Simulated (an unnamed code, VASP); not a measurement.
## NaCaSCl: VASP beside the unnamed code

File INCAR:

```
SYSTEM = NaCaSCl
PREC = Accurate
ENCUT = 400
EDIFF = 1E-6
ISMEAR = 0
SIGMA = 0.05
LREAL = .False.
LASPH = .True.
NELM = 120
ALGO = Normal
ISIF = 2
LWAVE = .False.
LCHARG = .True.
GGA = PE
LELF = .True.
LVHAR = .True.
NBANDS = 40
GGA_COMPAT = .False.
```

KPOINTS

```
Automatic mesh
0
Gamma
  8 8 4
  0 0 0
```

File POSCAR:

```
NaCaSCl
1.0
    4.0331831079      0.0000000000      0.0000000000
    0.0000000000      4.0331831079      0.0000000000
    0.0000000000      0.0000000000     11.3997849144
Ca S Na Cl
2 2 2 2
Direct
    0.0000000000      0.0000000000      0.0000000000
    0.5000000000      0.5000000000      0.2506023880
    0.5000000000      0.5000000000      0.0000000000
    0.0000000000      0.0000000000      0.2506023880
    0.0000000000      0.0000000000      0.5012047759
    0.5000000000      0.5000000000      0.7506023880
    0.5000000000      0.5000000000      0.5012047759
    0.0000000000      0.0000000000      0.7506023880
```

Input for the unnamed code:

```yaml
crystal:
  lattice:
    - [4.0331831079, 0.0, 0.0]
    - [0.0, 4.0331831079, 0.0]
    - [0.0, 0.0, 11.3997849144]
  atoms:
    - { symbol: Ca, position: [0.0, 0.0, 0.0] }
    - { symbol: Ca, position: [0.5, 0.5, 0.250602388] }
    - { symbol: S, position: [0.5, 0.5, 0.0] }
    - { symbol: S, position: [0.0, 0.0, 0.250602388] }
    - { symbol: Na, position: [0.0, 0.0, 0.5012047759] }
    - { symbol: Na, position: [0.5, 0.5, 0.750602388] }
    - { symbol: Cl, position: [0.5, 0.5, 0.5012047759] }
    - { symbol: Cl, position: [0.0, 0.0, 0.750602388] }
basis:
  ecutwfc: 420
kpoints:
  mp_grid: { grid: [8, 8, 4] }
hamiltonian:
  xc: pbe
  pseudopotentials: { kind: paw }
scf:
  occupations: { method: gaussian, width: 0.05 }
output:
  forces: true
  stress: true
  eigenvalues: true
```

Alike in both runs: task single point; functional PBE; k mesh 8 × 8 × 4; occupations gaussian, width 0.05 eV; no spin polarisation.

|  | VASP | unnamed code |
| --- | --- | --- |
| version | VASP 6.6.1 | unnamed code |
| potentials or method | VASP PAW PBE potentials, release 64 (Ca_sv, S, Na_pv, Cl), cutoff 400 eV | scalar-relativistic, plane waves, PAW |
| valence electrons in the cell | 60 | 64 |

The unnamed code gave:

```
gap on the k mesh at the Fermi level (eV)                     : 2.81
least direct gap on the mesh (eV)                             : 2.81
pressure (GPa)                                                : 0.0
traceless stress, the component that is largest in VASP (GPa) : 0.26
rms of the force components (eV/Å)                            : 0.095
```

**Question.** What did VASP give for the same quantities?

**Answer.** gap on the k mesh at the Fermi level (eV): 2.81; least direct gap on the mesh (eV): 2.81; pressure (GPa): 0.0; traceless stress, the component that is largest in VASP (GPa): 0.25; rms of the force components (eV/Å): 0.096.

Atom by atom the forces differ by 0.004 eV/Å (rms over components). VASP's potentials hold 60 valence electrons a cell and the unnamed code's 64, so a difference there can come from the potentials and not from the codes.

How long it took:

|  | VASP | unnamed code |
| --- | --- | --- |
| wall time | not given | 9.8 s |
| run on | 1 core | 4 threads |
| processor | Intel Xeon 8259CL | Intel Xeon at 2.7 GHz |
| launch command | `mpirun -np 1 vasp_std > vasp.out` | `dft run input.yaml --threads 4 --pin off --max-ram 10240MiB --backend cpu --events-out ev --progress --plain --runs-dir out` |

Each time is that of a single run on a shared host, so it is rough. A run may also have computed things that aren't shown. The unnamed code was a development build. These times show the scale of the cost.
